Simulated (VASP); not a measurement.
Runs of VASP 6.6.1 on MgSe. The structure is that of space group F-43m (No. 216), or close to it. The cells are those of the table. 

| cell | gap on the mesh (eV) | pressure (GPa) |
| --- | --- | --- |
| a = 4.113 Å, angles 60.0°, 2 atoms | (a) | 4.9 |
| a = 4.227 Å, angles 60.0°, 2 atoms | 2.57 | 0.4 |
| a = 4.254 Å, angles 60.0°, 2 atoms | 2.49 | (d) |
| a = 4.281 Å, angles 60.0°, 2 atoms | (c) | -1.3 |
| a = 4.142 Å, angles 60.0°, 2 atoms | 2.84 | 3.6 |
| a = 4.171 Å, angles 60.0°, 2 atoms | 2.75 | 2.4 |
| a = 4.199 Å, angles 60.0°, 2 atoms | (b) | 1.4 |

Alike in all rows: task single point; level PBE; potentials or basis VASP PAW PBE potentials, release 64 (Mg, Se); no spin polarisation; k mesh 5 × 5 × 5; cutoff (eV) 600; smearing gaussian 0.01 eV.

Task: Fill in the values left out.

Result: (a) 2.94; (b) 2.66; (c) 2.41; (d) -0.5.

A k mesh can miss the band edges, and the runs leave out spin-orbit coupling on Se.

Time and hardware: 7 timed runs behind this (PBE single point; inputs of 2 atoms) took 8.4 to 12 s of wall time each (median 10 s), on one MPI rank of Intel Xeon Platinum 8488C (Sapphire Rapids). Launch command: `mpirun -np 1 vasp_std > vasp.out`. The hosts were shared with other jobs, which can slow a run.
